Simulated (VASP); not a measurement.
# LaBeSe (P4/nmm) in VASP: single point with PBE

Aim: the single point of LaBeSe with PBE.

All numbers are computed with VASP 6.6.1; they aren't measurements. Logs are shortened: lines on timing, memory, paths and dates and some standing lists are left out, and cuts for length are marked.

## 1. The cell of the first run

Symmetry: P4/nmm, No. 129, tetragonal system. Conventional cell: a = 4.149 Å, b = 4.149 Å, c = 7.187 Å, α = 90.00°, β = 90.00°, γ = 90.00°. Within 3.5 Å of La (site symmetry 4mm) lie 4 Se at 2.65 Å and 5 Be at 3.02 to 3.06 Å. Within 4.2 Å of Be (site symmetry 4mm) lie 6 La at 3.02 to 4.17 Å and 4 Se at 3.26 Å and 8 Be at 3.64 to 4.15 Å. Se (site symmetry -4m2) has 4 La at 2.65 Å and 4 Se at 2.93 Å and 4 Be at 3.26 Å within 3.5 Å.

## 2. Single point, PBE

Contents of INCAR:

```
SYSTEM = LaBeSe
PREC     = Accurate       ! precision mode
ENCUT    = 600            ! plane-wave cutoff, eV
EDIFF    = 1E-6           ! SCF threshold, eV
ISMEAR   = -1             ! smearing method
SIGMA    = 0.0129         ! smearing width, eV
LREAL    = .FALSE.        ! projectors in reciprocal space
LASPH    = .TRUE.         ! aspherical terms in the spheres
NELM     = 200            ! most SCF steps
ALGO     = Normal         ! electronic algorithm
ISIF     = 2              ! what is computed and relaxed
LWAVE    = .FALSE.        ! write WAVECAR
LCHARG   = .TRUE.         ! write CHGCAR
GGA      = PE             ! functional
LELF     = .TRUE.         ! ELF
LVHAR    = .TRUE.       
NBANDS   = 28             ! bands
GGA_COMPAT= .FALSE.      
LMAXMIX  = 6              ! l up to which the mixer works
```

Contents of KPOINTS:

```
Automatic mesh
0
G
  6 6 4
  0 0 0
```

Contents of POSCAR:

```
LaBeSe
1.0
    4.1493460000      0.0000000000      0.0000000000
    0.0000000000      4.1493460000      0.0000000000
    0.0000000000      0.0000000000      7.1869120000
La Be Se
2 2 2
Direct
    0.2500000000      0.2500000000      0.2300500000
    0.7500000000      0.7500000000      0.7699500000
    0.2500000000      0.2500000000      0.6504000000
    0.7500000000      0.7500000000      0.3496000000
    0.7500000000      0.2500000000      0.0000000000
    0.2500000000      0.7500000000      0.0000000000
```

Potentials or basis: VASP PAW PBE potentials, release 64 (La, Be, Se).

Command:

```sh
$ cat potpaw_PBE.64/La/POTCAR potpaw_PBE.64/Be/POTCAR potpaw_PBE.64/Se/POTCAR > POTCAR
$ mpirun -np 1 vasp_std > vasp.out
```

OUTCAR:

```text
SYSTEM = LaBeSe
   PREC = Accurate
   ENCUT = 600
   EDIFF = 1E-6
   ISMEAR = -1
   LREAL = .FALSE.
   LASPH = .TRUE.
   NELM = 200
   ISIF = 2
   GGA = PE

 ion  position               nearest neighbor table
   1  0.250  0.250  0.230-   5 2.65   6 2.65   6 2.65   5 2.65   3 3.02
   2  0.750  0.750  0.770-   5 2.65   6 2.65   5 2.65   6 2.65   4 3.02
   3  0.250  0.250  0.650-   1 3.02
   4  0.750  0.750  0.350-   2 3.02
   5  0.750  0.250  0.000-   1 2.65   2 2.65   2 2.65   1 2.65
   6  0.250  0.750  0.000-   1 2.65   2 2.65   1 2.65   2 2.65

  LATTYP: Found a simple tetragonal cell.
 ALAT       =     4.1493460000
 C/A-ratio  =     1.7320589799

  Lattice vectors:

 A1 = (   4.1493460000,   0.0000000000,   0.0000000000)
 A2 = (   0.0000000000,   4.1493460000,   0.0000000000)
 A3 = (   0.0000000000,   0.0000000000,   7.1869120000)

Analysis of symmetry for initial positions (statically):
=====================================================================
 Subroutine PRICEL returns:
 Original cell was already a primitive cell.

 Routine SETGRP: Setting up the symmetry group for a
 simple tetragonal supercell.

 Subroutine GETGRP returns: Found 16 space group operations
 (whereof  4 operations were pure point group operations)
 out of a pool of 16 trial point group operations.

The static configuration has the point symmetry C_2h.
 The point group associated with its full space group is D_4h.

Analysis of symmetry for dynamics (positions and initial velocities):
=====================================================================
 Subroutine PRICEL returns:
 Original cell was already a primitive cell.

 Routine SETGRP: Setting up the symmetry group for a
 simple tetragonal supercell.

 Subroutine GETGRP returns: Found 16 space group operations
 (whereof  4 operations were pure point group operations)
 out of a pool of 16 trial point group operations.

The dynamic configuration has the point symmetry C_2h.
 The point group associated with its full space group is D_4h.

 Subroutine INISYM returns: Found 16 space group operations
 (whereof  4 operations are pure point group operations),
 and found     1 'primitive' translations

----------------------------------------------------------------------------------------

                                     Primitive cell

  volume of cell :     123.7376

  direct lattice vectors                    reciprocal lattice vectors
     4.149346000  0.000000000  0.000000000     0.241001835  0.000000000  0.000000000
     0.000000000  4.149346000  0.000000000     0.000000000  0.241001835  0.000000000
     0.000000000  0.000000000  7.186912000     0.000000000  0.000000000  0.139141818

  length of vectors
     4.149346000  4.149346000  7.186912000     0.241001835  0.241001835  0.139141818

  position of ions in fractional coordinates (direct lattice)
     0.250000000  0.250000000  0.230050000
     0.750000000  0.750000000  0.769950000
     0.250000000  0.250000000  0.650400000
     0.750000000  0.750000000  0.349600000
     0.750000000  0.250000000  0.000000000
     0.250000000  0.750000000  0.000000000

  ion indices of the primitive-cell ions
   primitive index   ion index
                 1           1
                 2           2
                 3           3
                 4           4
                 5           5
                 6           6

----------------------------------------------------------------------------------------

 KPOINTS: Automatic mesh

Automatic generation of k-mesh.
 Grid dimensions read from file:
 generate k-points for:    6    6    4

 Generating k-lattice:

  Cartesian coordinates                     Fractional coordinates (reciprocal lattice)
     0.040166972  0.000000000  0.000000000     0.166666667  0.000000000  0.000000000
     0.000000000  0.040166972  0.000000000     0.000000000  0.166666667  0.000000000
     0.000000000  0.000000000  0.034785454     0.000000000  0.000000000  0.250000000

  Length of vectors
     0.040166972  0.040166972  0.034785454

  Shift w.r.t. Gamma in fractional coordinates (k-lattice)
     0.000000000  0.000000000  0.000000000

 Subroutine IBZKPT returns following result:
 ===========================================

 Found     30 irreducible k-points:

 Following reciprocal coordinates:
            Coordinates               Weight
  0.000000  0.000000  0.000000      1.000000
  0.166667  0.000000  0.000000      4.000000
  0.333333  0.000000  0.000000      4.000000
  0.500000  0.000000  0.000000      2.000000
  0.166667  0.166667  0.000000      4.000000
  0.333333  0.166667  0.000000      8.000000
[... 16 lines left out ...]
  0.333333  0.000000  0.500000      4.000000
  0.500000  0.000000  0.500000      2.000000
 [... further k-points ...]
   k-points           NKPTS =     30   k-points in BZ     NKDIM =     30   number of bands    NBANDS=     28
   number of dos      NEDOS =    301   number of ions     NIONS =      6
   total plane-waves  NPLWV =  77760
   dimension x,y,z NGX =    36 NGY =   36 NGZ =   60
   dimension x,y,z NGXF=    72 NGYF=   72 NGZF=  120
   ions per type =               2   2   2
   NGX,Y,Z   is equivalent  to a cutoff of  14.42, 14.42, 13.88 a.u.
   NGXF,Y,Z  is equivalent  to a cutoff of  28.85, 28.85, 27.76 a.u.
 SYSTEM =  LaBeSe
   PREC   = accura    normal or accurate (medium, high low for compatibility)
   ISTART =      0    job   : 0-new  1-cont  2-samecut
   ICHARG =      2    charge: 1-file 2-atom 10-const
   ISPIN  =      1    spin polarized calculation?
   LNONCOLLINEAR =      F non collinear calculations
   LSORBIT =      F    spin-orbit coupling
   LASPH  =      T    aspherical Exc in radial PAW
   ENCUT  =  600.0 eV  44.10 Ry    6.64 a.u.   8.29  8.29 14.35*2*pi/ulx,y,z
   NELM   =    200;   NELMIN=  2; NELMDL= -5     # of ELM steps
   EDIFF  = 0.1E-05   stopping-criterion for ELM
   LREAL  =      F    real-space projection
   EDIFFG = 0.1E-04   stopping-criterion for IOM
   NSW    =      0    number of steps for IOM
   IBRION =     -1    ionic relax: 0-MD 1-quasi-New 2-CG
   NFREE  =      0    steps in history (QN), initial steepest desc. (CG)
   ISIF   =      2    stress and relaxation
   ISYM   =      2    0-nonsym 1-usesym 2-fastsym
   POTIM  = 0.5000    time-step for ionic-motion
   TEBEG  =    0.0;   TEEND  =   0.0 temperature during run
   PSTRESS=    0.0 pullay stress
   NELECT =      38.0000    total number of electrons
   NUPDOWN=      -1.0000    fix difference up-down
   EMIN   =  10.00;   EMAX   =-10.00  energy-range for DOS
   EFERMI =   0.00;   METHOD = LEGACY
   ISMEAR =    -1;   SIGMA  =   0.01  broadening in eV -4-tet -1-fermi 0-gaus
   EFERMI_NEDOS =   21; number of points for ismear=-14 and -15
   IALGO  =     38    algorithm
   IMIX   =      4    mixing-type and parameters
     AMIX     =   0.40;   BMIX     =  1.00
     AMIX_MAG =   1.60;   BMIX_MAG =  1.00
  volume/ion in A,a.u.               =      20.62       139.17
  Fermi-wavevector in a.u.,A,eV,Ry     =   1.104508  2.087217 16.598260  1.219938
  Thomas-Fermi vector in A             =   2.240982
   LORBIT       =      0    0 simple, 1 ext, 2 COOP (PROOUT), +10 PAW based schemes
   GGA     = PE    functional components
   LHFCALC =     F    Hartree Fock is set to
   AEXX    =    0.0000 exact exchange contribution
   IVDW    =     0    specifies the selected vdW correction
   LEPSILON=     F    determine dielectric tensor
   LRPA    =     F    only Hartree local field effects (RPA)
 non-spin polarized calculation
  energy-cutoff  :      600.00
  volume of cell :      123.74
 maximum number of plane-waves:      4161
 NGX is ok and might be reduce to    36

 number of electron      38.0000002 magnetization

 Free energy of the ion-electron system (eV)
  ---------------------------------------------------
  ext. energy  EPLUGINS =         0.00000000
  ---------------------------------------------------
  free energy    TOTEN  =       -22.16568457 eV

  energy without entropy =      -22.16241942  energy(sigma->0) =      -22.16405200

 E-fermi :   7.4352     XC(G=0): -10.1052

 val. band max:        7.4139001158   @ k =   0.3333   0.1667   0.2500
 cond. band min:       7.4449170692   @ k =   0.3333   0.1667   0.5000
 fundamental gap:      0.0310169534
 Fermi energy:         7.4352323300

 k-point     1 :       0.0000    0.0000    0.0000
  band No.  band energies     occupation
      1     -24.4996      2.00000
      2     -24.4248      2.00000
      3     -10.3898      2.00000
      4      -8.5846      2.00000
      5      -8.5846      2.00000
      6      -8.5123      2.00000
[... 20 lines left out ...]
     27      10.2636      0.00000
     28      10.4029      0.00000

 k-point     2 :       0.1667    0.0000    0.0000
  band No.  band energies     occupation
      1     -24.4855      2.00000
      2     -24.4205      2.00000
      3     -10.3306      2.00000
      4      -8.9020      2.00000
      5      -8.5537      2.00000
      6      -8.5264      2.00000
[... 20 lines left out ...]
     27      10.2030      0.00000
     28      10.4721      0.00000

 k-point     3 :       0.3333    0.0000    0.0000
  band No.  band energies     occupation
      1     -24.4532      2.00000
      2     -24.4155      2.00000
      3     -10.1778      2.00000
      4      -9.4821      2.00000
      5      -8.6963      2.00000
      6      -8.5977      2.00000
[... 20 lines left out ...]
     27      10.3578      0.00000
     28      10.5571      0.00000

 k-point     4 :       0.5000    0.0000    0.0000
  band No.  band energies     occupation
      1     -24.4250      2.00000
      2     -24.4250      2.00000
      3      -9.9255      2.00000
      4      -9.9255      2.00000
      5      -8.7027      2.00000
      6      -8.7027      2.00000
[... 578 lines left out ...]
     27      10.1524      0.00000
     28      10.3171      0.00000

 k-point    23 :       0.3333    0.0000    0.5000
  band No.  band energies     occupation
      1     -24.4506      2.00000
      2     -24.4182      2.00000
      3     -10.1879      2.00000
      4      -9.5100      2.00000
      5      -8.6327      2.00000
      6      -8.5964      2.00000
[... 20 lines left out ...]
     27      10.3486      0.00000
     28      10.5064      0.00000

 k-point    24 :       0.5000    0.0000    0.5000
  band No.  band energies     occupation
      1     -24.4250      2.00000
      2     -24.4250      2.00000
      3      -9.9572      2.00000
      4      -9.9572      2.00000
      5      -8.6426      2.00000
      6      -8.6426      2.00000
[... 20 lines left out ...]
     27      10.2691      0.00000
     28      10.2692      0.00000

 [... further k-points ...]
[... 5 lines left out ...]
  --------------------------------------------------------------------------------------
  -------------------------------------------------------------------------------------
  Total       22.7342688     22.7342688     14.9586409      0.0000000      0.0000000      0.0000000
  in kB      294.3675581    294.3675581    193.6872754      0.0000000      0.0000000      0.0000000
  external PRESSURE =     260.8074639 kB  Pullay stress =       0.0000000 kB

 VOLUME and BASIS-vectors are now :
 -----------------------------------------------------------------------------
  energy-cutoff  :      600.00
  volume of cell :      123.74
      direct lattice vectors                 reciprocal lattice vectors
     4.149346000  0.000000000  0.000000000     0.241001835  0.000000000  0.000000000
     0.000000000  4.149346000  0.000000000     0.000000000  0.241001835  0.000000000
     0.000000000  0.000000000  7.186912000     0.000000000  0.000000000  0.139141818

 POSITION                                       TOTAL-FORCE (eV/Angst)
 -----------------------------------------------------------------------------------
      1.03734      1.03734      1.65335         0.000000     -0.000000      4.463810
      3.11201      3.11201      5.53356        -0.000000      0.000000     -4.463810
      1.03734      1.03734      4.67437        -0.000000      0.000000     -0.483795
      3.11201      3.11201      2.51254        -0.000000      0.000000      0.483795
      3.11201      1.03734      0.00000         0.000000      0.000000     -0.000000
      1.03734      3.11201      0.00000         0.000000     -0.000000      0.000000
 -----------------------------------------------------------------------------------
    total drift:                                0.000000      0.000000      0.000000

  FREE ENERGIE OF THE ION-ELECTRON SYSTEM (eV)
  ---------------------------------------------------
  free  energy   TOTEN  =       -22.1656845718 eV

  energy  without entropy=      -22.1624194224  energy(sigma->0) =      -22.16405200
```

It took 3.1 min on 1 thread of Intel Xeon 8481C, shared host; peak memory 0.36 GiB.

What came out:

```yaml
Free_energy: -22.1657 eV
Pressure: 26.1 GPa
Largest_force: 4.464 eV/Å
Band_gap_on_the_k_mesh: zero (bands 19 and 20 overlap by 1.94 eV)
```

Forces on the atoms (eV/Å):
```
La   0.000  0.000  4.464
La   0.000  0.000 -4.464
Be   0.000  0.000 -0.484
Be   0.000  0.000  0.484
Se   0.000  0.000  0.000
Se   0.000  0.000  0.000
```

Stress tensor (GPa, compression positive):
```
29.44  0.00  0.00
 0.00 29.44  0.00
 0.00  0.00 19.37
```

Levels at points of the mesh, in eV from the Fermi level:
| k point | band 15 | band 16 | band 17 | band 18 | band 19 | band 20 | band 21 | band 22 | band 23 | band 24 |
| --- | --- | --- | --- | --- | --- | --- | --- | --- | --- | --- |
| (0.00, 0.00, 0.00) | -3.71 | -0.92 | -0.92 | -0.68 | -0.14 | 1.00 | 1.00 | 1.24 | 1.86 | 2.65 |
| (0.50, 0.00, 0.00) | -3.28 | -3.28 | -1.59 | -1.59 | 0.35 | 0.35 | 0.87 | 0.87 | 0.95 | 0.95 |
| (0.50, 0.50, 0.00) | -1.65 | -1.65 | -0.94 | -0.94 | -0.03 | -0.03 | 0.75 | 0.75 | 1.32 | 1.32 |
| (0.00, 0.00, 0.50) | -2.89 | -2.59 | -1.19 | -1.19 | 1.51 | 1.88 | 1.93 | 2.04 | 2.04 | 2.13 |
| (0.50, 0.00, 0.50) | -2.67 | -2.67 | -2.31 | -2.31 | 0.19 | 0.19 | 0.75 | 0.75 | 1.60 | 1.60 |
| (0.50, 0.50, 0.50) | -2.45 | -2.45 | -0.97 | -0.97 | -0.03 | -0.03 | 1.37 | 1.37 | 2.04 | 2.04 |

Caveat: the stress differs along the axes, from 19 to 29 GPa; spin-orbit coupling is left out, which moves the levels of the heavy elements; forces of over 1 eV/Å act on the atoms, so gaps and moduli don't describe the material at rest.

The gap in the log of VASP goes by the Fermi energy; the results here count the filled bands.